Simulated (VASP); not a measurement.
# Cu: single point with r2SCAN

Crystal: Cu.

```
Cu
1.0
    -1.44279    1.44451    1.37788
     1.44279   -1.44107    1.37428
     1.44279    1.44107   -1.37428
Cu
1
Cartesian
  0.0000 0.0000 0.0000
```

This cell differs from its parent crystal: strain +0.0025 x Voigt [0, 0, 0, 1, 0, 0].

```json
{"Program": "VASP 6.6.1", "Task": "single point", "Functional": "r2SCAN", "Potentials or basis": "VASP PAW PBE potentials, release 64 (Cu)", "Cutoff": "520 eV", "k mesh": "24 × 24 × 24", "Occupations": "gaussian, width 0.15 eV", "Spin": "no spin polarisation"}
```

| Item | Value |
| --- | --- |
| Pressure | 1.0 GPa |
| Band gap on the k mesh | zero (an odd number of electrons rules out a gap without spin polarisation) |

Stress tensor (GPa, compression positive):
```
 1.00  0.00  0.00
 0.00  1.00 -0.22
 0.00 -0.22  0.91
```

Levels at points of the mesh, in eV from the Fermi level:
```csv
k point,band 3,band 4,band 5,band 6,band 7,band 8,band 9,band 10
"(0.00, 0.00, 0.00)",-3.25,-3.25,-2.37,-2.17,25.85,25.85,27.16,30.14
"(0.50, 0.00, 0.00)",-2.28,-2.05,-1.47,-0.58,4.92,18.14,18.43,22.15
"(0.00, 0.50, 0.00)",-2.28,-2.06,-1.46,-0.56,4.95,18.11,18.41,22.13
"(0.50, 0.50, 0.00)",-2.44,-2.20,-1.49,-0.94,4.40,19.39,19.89,23.37
"(0.00, 0.50, 0.50)",-2.29,-2.06,-1.46,-0.53,4.98,18.10,18.37,22.11
"(0.50, 0.50, 0.50)",-1.67,-1.67,-1.61,8.17,8.17,10.11,13.71,14.43
```

Run time: 11 min on 1 thread of Intel(R) Xeon(R) 6975P-C (Granite Rapids) (shared host), peak memory 0.55 GiB.

Caveat: the cell differs from its parent crystal (strain +0.0025 x Voigt [0, 0, 0, 1, 0, 0]); the PAW data sets were made with another functional, which shifts forces and pressure a little.
